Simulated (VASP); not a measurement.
Input of a VASP 6.6.1 run:

INCAR

```
  ALGO = Normal
  EDIFF = 1E-6
  ENCUT = 520
  GGA = PE
  ISIF = 2
  ISMEAR = -1
  LASPH = T
  LCHARG = T
  LELF = T
  LREAL = F
  LVHAR = T
  LWAVE = F
  NBANDS = 21
  NELM = 60
  PREC = Accurate
  SIGMA = 0.05
```

Contents of KPOINTS:

```
k-points
0
Gamma
  12 12 12
```

Contents of POSCAR:

```
Sc2S
1.0
    1.5655655238     -0.9038796766      4.3793450835
    0.0000000000      1.8077593532      4.3793450835
   -1.5655655238     -0.9038796766      4.3793450835
S Sc
1 2
Direct
    0.0000000000      0.0000000000      0.0000000000
    0.2342688736      0.2342688736      0.2342688736
    0.7657311264      0.7657311264      0.7657311264
```

Potentials or basis: VASP PAW PBE potentials, release 64 (S, Sc_sv).

Launch:

```bash
$ cat potpaw_PBE.64/S/POTCAR potpaw_PBE.64/Sc_sv/POTCAR > POTCAR
$ mpirun -np 1 vasp_std > vasp.out
```

(1) Estimate the pressure.

(2) Predict the largest force.

(3) What does it give for the band gap on the k mesh?

## Answers

(1) 89.8 GPa.

(2) 0.051 eV/Å.

(3) zero (bands 14 and 15 overlap by 0.65 eV).

Caveat: the cell stands under pressure.

Run time: the PBE single point behind this (3 atoms in its input) needed 5.6 min of wall time on one MPI rank of virtual AMD Turin. The host was shared with other jobs, which can slow a run.
